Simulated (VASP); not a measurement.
# Te2W: single point with PBEsol+D4

Te2W, a slab with vacuum:

```
CELL_PARAMETERS angstrom
3.43626 0.00000 0.00000
-1.71813 2.97589 0.00000
0.00000 0.00000 25.18000
ATOMIC_POSITIONS crystal
Te 0.66667 0.33333 0.30078
Te 0.66667 0.33333 0.44646
W 0.33333 0.66667 0.37350
```

| Property | Result |
| --- | --- |
| Program | VASP 6.6.1 |
| Task | single point |
| Functional | PBEsol |
| Dispersion | D4 |
| Potentials or basis | VASP PAW PBE potentials, release 64 (Te, W_sv) |
| Cutoff | 400 eV |
| k mesh | 12 × 12 × 1 |
| Occupations | gaussian, width 0.04 eV |
| Spin | no spin polarisation |

```json
{"Largest force": "0.078 eV/Å", "Band gap on the k mesh": "1.29 eV (least direct gap 1.42 eV)", "Dispersion energy per atom": "-0.235 eV"}
```

Forces on the atoms (eV/Å):
```
Te   0.000  0.000 -0.035
Te   0.000  0.000 -0.043
W    0.000  0.000  0.078
```

Levels at points of the mesh, in eV from the valence-band top:
```
           k point  band 10  band 11  band 12  band 13  band 14  band 15  band 16  band 17
(0.00, 0.00, 0.00)    -1.67    -0.81    -0.71    -0.71     3.48     3.48     3.76     3.76
(0.50, 0.00, 0.00)    -2.40    -2.00    -1.07    -0.24     2.08     2.17     3.19     3.50
```

It took 120 s on 1 thread of Intel Xeon 8481C, on a shared host, peak memory 0.32 GiB.

Caveat: the PAW data sets were made with another functional, which shifts forces and pressure a little; spin-orbit coupling is left out, which moves the levels of the heavy elements.
